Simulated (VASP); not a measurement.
BeSe, 2 atoms in the cell. It takes space group F-43m (No. 216, cubic). Conventional cell: a = 5.070 Å, b = 5.070 Å, c = 5.070 Å, α = 90.00°, β = 90.00°, γ = 90.00°. Be (site symmetry -43m) has 4 Se at 2.20 Å within 2.9 Å. Within 2.9 Å of Se (site symmetry -43m) lie 4 Be at 2.20 Å. 

- Program: VASP 6.6.1
- Task: relaxation of volume and atoms at fixed shape
- Functional: PBE
- Potentials or basis: VASP PAW PBE potentials, release 64 (Be, Se)
- Cutoff: 600 eV
- k mesh: 8 × 8 × 8
- Occupations: fermi-dirac, width 0.01 eV
- Spin: no spin polarisation
- Dipole correction: no
- Further INCAR settings: ALGO = Normal; EDIFF = 1e-07; IBRION = 2; EDIFFG = -0.03; NSW = 80; ISIF = 8

Potentials or basis: VASP PAW PBE potentials, release 64 (Be, Se).

The run is started by

```console
$ cat potpaw_PBE.64/Be/POTCAR potpaw_PBE.64/Se/POTCAR > POTCAR
$ mpirun -np 1 vasp_std > vasp.out
```

Hardware: 1 thread of AMD EPYC 7R13 Processor (Zen 3) (shared host).

Estimate the wall time of this run.

Run time: 20 s on 1 thread of AMD EPYC 7R13 Processor (Zen 3), on a shared host, peak memory 0.15 GiB. Counts: scf iterations 30, k points 29, ion steps 3.
